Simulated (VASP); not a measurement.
Crystal: Na3Ti.

```
CELL_PARAMETERS angstrom
4.21595 0.00000 0.00000
0.00000 4.21595 0.00000
0.00000 0.00000 4.21595
ATOMIC_POSITIONS crystal
Na 0.00000 0.50000 0.50000
Na 0.50000 0.00000 0.50000
Na 0.50000 0.50000 0.00000
Ti 0.00000 0.00000 0.00000
```

```yaml
Program: VASP 6.6.1
Task: relaxation of cell and atoms
Functional: PBE
Potentials_or_basis: VASP PAW PBE potentials, release 64 (Na_pv, Ti_sv)
Cutoff: 600 eV
k_mesh: 4 × 4 × 4
Occupations: gaussian, width 0.1 eV
Spin: no spin polarisation
```

At the start: pressure 15.4 GPa; volume 18.73 Å³/atom.

Question: How do energy, volume and symmetry change on relaxing?

Answer: Over 5 steps the energy falls by 328.0 meV/atom and the volume is 28.32 Å³/atom (+51.2 %); space group Pm-3m (No. 221, to 0.1 Å) before and after.

The path:
```csv
step,energy change (eV),largest force (eV/Å),pressure (GPa),volume (Å³)
1,0.0000,0.0000,15.42,74.94
2,-1.0858,0.0000,3.75,96.24
3,-1.2955,0.0000,0.94,107.14
4,-1.3115,0.0000,0.23,111.58
5,-1.3121,0.0000,-0.08,113.29
```

Final structure:
```
CELL_PARAMETERS angstrom
4.83866 0.00000 0.00000
0.00000 4.83866 0.00000
0.00000 0.00000 4.83866
ATOMIC_POSITIONS crystal
Na 0.00000 0.50000 0.50000
Na 0.50000 0.00000 0.50000
Na 0.50000 0.50000 0.00000
Ti 0.00000 0.00000 0.00000
```

Caveat: the k points lie up to 0.32 Å⁻¹ apart in the final cell, too coarse for converged energies and pressures of a metal; the volume moved by over 15 % at a fixed basis, so the end points are rough.

The PBE cell relaxation behind this (4 atoms in its input) took 2.4 min of wall time on one MPI rank of Intel Xeon 8259CL. Launch command: `mpirun -np 1 vasp_std > vasp.out`. The host was shared, so the time is rough.
